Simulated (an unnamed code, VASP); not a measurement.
## Ag in VASP and in the unnamed code

```
Ag
1.0
    -1.83521    1.66043    1.66043
     1.66043   -1.83521    1.66043
     1.66043    1.66043   -1.83521
Ag
1
Direct
  0.00000 0.00000 0.00000
```

Alike in both runs: task single point; functional r2SCAN; k mesh 22 × 22 × 22; occupations gaussian, width 0.15 eV; no spin polarisation.

|  | VASP | unnamed code |
| --- | --- | --- |
| version | VASP 6.6.1 | unnamed code |
| potentials or method | VASP PAW PBE potentials, release 64 (Ag) | scalar-relativistic, plane waves, PAW |
| plane-wave cutoff (eV) | 520 | 500 |
| valence electrons in the cell | 11 | 19 |

|  | VASP | unnamed code | unnamed code less VASP |
| --- | --- | --- | --- |
| gap on the k mesh at the Fermi level (eV) | none | none | - |
| pressure (GPa) | 0.7 | 0.6 | -0.15 |
| traceless stress, the component that is largest in VASP (GPa) | 9.03 | 8.90 | -0.129 |

VASP's potentials were made for PBE, not for r2SCAN. A gap of «none» marks a metal or a gap that the smearing closes. VASP's potentials hold 11 valence electrons a cell and the unnamed code's 19, so a difference there can come from the potentials and not from the codes.

Cost of the runs:

|  | VASP | unnamed code |
| --- | --- | --- |
| wall time | not given | 44 s |
| run on | 1 core | 1 thread |
| processor | Intel Xeon 6975P-C (Granite Rapids) | Intel Xeon at 2.5 GHz (Skylake/Cascade Lake) |
| launch command | `mpirun -np 1 vasp_std > vasp.out` | `dft run input.yaml --threads 1 --pin off --max-ram 2560MiB --backend cpu --events-out ev --progress --plain --runs-dir out` |

Each time is that of a single run on a shared host, so it is rough. A run may also have computed things that aren't shown. The unnamed code was a development build.
